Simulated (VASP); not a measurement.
Input of a VASP 6.6.1 run:

INCAR

```
  PREC = Accurate
  ENCUT = 660
  EDIFF = 1E-8
  ISMEAR = 0
  SIGMA = 0.01
  LREAL = False
  LASPH = True
  NELM = 120
  ALGO = Normal
  ISIF = 3
  LWAVE = False
  LCHARG = False
  METAGGA = R2SCAN
  LMIXTAU = True
  NBANDS = 11
  IBRION = 6
  NFREE = 2
  POTIM = 0.015
  NSW = 1
  GGA_COMPAT = False
```

File KPOINTS:

```
Automatic mesh
0
Gamma
  6 6 6
```

Contents of POSCAR:

```
Mg2Si
1.0
    0.0000000000      2.9839878016      2.9839878016
    2.9839878016      0.0000000000      2.9839878016
    2.9839878016      2.9839878016      0.0000000000
Mg Si
2 1
Direct
    0.2500000000      0.2500000000      0.2500000000
    0.7500000000      0.7500000000      0.7500000000
    0.0000000000      0.0000000000      0.0000000000
```

Potentials or basis: VASP PAW PBE potentials, release 64 (Mg, Si).

Launch:

```bash
$ cat potpaw_PBE.64/Mg/POTCAR potpaw_PBE.64/Si/POTCAR > POTCAR
$ mpirun -np 1 vasp_std > vasp.out
```

(1) What does it give for the elastic constants C11, C12, C44?

(2) Estimate the Voigt bulk modulus.

(3) What does it give for the highest phonon frequency at Γ?

Answers

(1) 199, 70, 73 GPa.

(2) 113 GPa.

(3) 382 cm⁻¹.

Note on the elastic constants: the cell is under a pressure of 14.7 GPa, the mean of the first three numbers on the first "in kB" line of OUTCAR. With IBRION = 6, VASP's tables follow a convention in which the nine constants of the upper-left block (C11, C12, …, C33) lack the cell's pressure, while stability, moduli and sound speeds follow from the slopes of stress against strain, which include it. So 14.7 GPa was added to those nine, and the others, such as C44, are unchanged. That makes C11 199 GPa in place of 184, and the Voigt bulk modulus 113 GPa in place of 98.

Caveat: the cell is under stress, which shifts elastic constants; the PAW data sets were made with another functional, which shifts forces and pressure a little.

A run of the r2SCAN elastic-constant calculation behind this (3 atoms in its input) took 25 min (wall time) on one MPI rank of AMD EPYC 9R45 (Zen 5). The host was shared with other jobs.
